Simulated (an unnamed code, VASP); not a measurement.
**Two plane-wave programs on CaPd3**

File INCAR:

```
SYSTEM = CaPd3
  PREC = Accurate
  ENCUT = 520
  EDIFF = 1E-6
  ISMEAR = 0
  SIGMA = 0.1
  LREAL = .FALSE.
  LASPH = .TRUE.
  NELM = 150
  ALGO = Fast
  ISIF = 2
  LWAVE = .FALSE.
  LCHARG = .FALSE.
  ISPIN = 2
  MAGMOM = 0 1 1 1
  LORBIT = 11
  LMAXMIX = 4
  GGA = PE
  NBANDS = 32
```

File KPOINTS:

```
Automatic mesh
0
G
  6 6 6
  0 0 0
```

The input POSCAR:

```
CaPd3
1.0
   -2.1126798000      2.1126798000      3.9773276000
    2.1126798000     -2.1126798000      3.9773276000
    2.1126798000      2.1126798000     -3.9773276000
Ca Pd
1 3
Direct
    0.0000000000      0.0000000000      0.0000000000
    0.7500000000      0.2500000000      0.5000000000
    0.2500000000      0.7500000000      0.5000000000
    0.5000000000      0.5000000000      0.0000000000
```

Input for the unnamed code:

```yaml
crystal:
  lattice:
    - [-2.1126798, 2.1126798, 3.9773276]
    - [2.1126798, -2.1126798, 3.9773276]
    - [2.1126798, 2.1126798, -3.9773276]
  atoms:
    - { symbol: Ca, position: [0.0, 0.0, 0.0] }
    - { symbol: Pd, position: [0.75, 0.25, 0.5], spin: 1.0 }
    - { symbol: Pd, position: [0.25, 0.75, 0.5], spin: 1.0 }
    - { symbol: Pd, position: [0.5, 0.5, 0.0], spin: 1.0 }
basis:
  ecutwfc: 420
kpoints:
  mp_grid: { grid: [6, 6, 6] }
hamiltonian:
  xc: pbe
scf:
  occupations: { method: gaussian, width: 0.1 }
  lower_state_search: "off"
output:
  forces: true
  stress: true
  eigenvalues: true
  populations: true
magnetization:
  spin_polarized: true
```

Change from the starting cell: relaxed end of: species swapped into the SmBi3 type (I4/mmm, No. 139).

Alike in both runs: task single point; functional PBE; k mesh 6 × 6 × 6; occupations gaussian, width 0.1 eV; collinear spin.

|  | VASP | unnamed code |
| --- | --- | --- |
| version | VASP 6.6.1 | unnamed code |
| potentials or method | VASP PAW PBE potentials, release 64 (Ca_sv, Pd) | scalar-relativistic, plane waves, PAW |
| plane-wave cutoff (eV) | 520 | 420 |
| valence electrons in the cell | 40 | 64 |

|  | VASP | unnamed code | unnamed code less VASP |
| --- | --- | --- | --- |
| gap on the k mesh at the Fermi level (eV) | none | none | - |
| pressure (GPa) | 0.1 | 0.0 | -0.09 |
| net moment per atom (μB) | 0.00 | 0.00 | 0.000 |

A gap of «none» marks a metal or a gap that the smearing closes. The functional is the same, so the differences come from potentials, cutoffs and numerics. VASP's potentials hold 40 valence electrons a cell and the unnamed code's 64, so a difference there can come from the potentials and not from the codes. The unnamed code's warnings: seeded moment not kept.

Cost of the runs:

- unnamed code: 7.6 s of wall time on 1 thread of an Intel Xeon 6975P-C (Granite Rapids), started by `dft run input.yaml --threads 1 --pin off --max-ram 3072MiB --backend cpu --events-out ev --progress --plain --runs-dir out`.

Each run was timed once on a shared host, so it is rough. A run may also have computed things that aren't shown. The unnamed code was a development build. These times show the scale of the cost.
